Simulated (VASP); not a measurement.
LiH: vibrations by perturbation theory with PBEsol

The system is LiH.

```
CELL_PARAMETERS angstrom
3.23463 0.00000 0.00000
-1.61731 2.80127 0.00000
0.00000 0.00000 4.04283
ATOMIC_POSITIONS crystal
Li 0.33333 0.66667 0.93750
Li 0.66667 0.33333 0.43750
H 0.33333 0.66667 0.43750
H 0.66667 0.33333 0.93750
```

```
Program                : VASP 6.6.1
Task                   : vibrations by perturbation theory
Functional             : PBEsol
Potentials or basis    : VASP PAW PBE potentials, release 64 (Li_sv, H)
Cutoff                 : 520 eV
k mesh                 : 9 × 9 × 6
Occupations            : gaussian, width 0.01 eV
Spin                   : no spin polarisation
Dipole correction      : no
Further INCAR settings : ALGO = Normal; EDIFF = 1e-08; IBRION = 8; NSW = 1
```

| Quantity | Value |
| --- | --- |
| Electronic dielectric tensor (diagonal) | 3.52, 3.52, 4.50 |
| Born charges (mean of the diagonal) | Li +0.87; H -0.87 e |
| Highest phonon frequency at Γ | 1010 cm⁻¹ |

Phonon frequencies in cm⁻¹ (negative: imaginary):
| q point | frequencies |
| --- | --- |
| (0.000, 0.000, 0.000) | -2 -2 -2 348 348 407 462 921 921 964 1010 1010 |

Electronic dielectric tensor:
```
3.52 0.00 0.00
0.00 3.52 0.00
0.00 0.00 4.50
```

Born effective charge tensors (e):
atom 1, Li
```
0.77 0.00 0.00
0.00 0.77 0.00
0.00 0.00 1.07
```
atom 2, Li
```
0.77 0.00 0.00
0.00 0.77 0.00
0.00 0.00 1.07
```
atom 3, H
```
-0.77  0.00  0.00
 0.00 -0.77  0.00
 0.00  0.00 -1.07
```
atom 4, H
```
-0.77  0.00  0.00
 0.00 -0.77  0.00
 0.00  0.00 -1.07
```

Wall time 24 min on 1 thread of Oxide Virtual Turin-like Processor, on a shared host, peak memory 0.28 GiB.

Caveat: the structure was generated, so it needn't be the stable form of LiH.
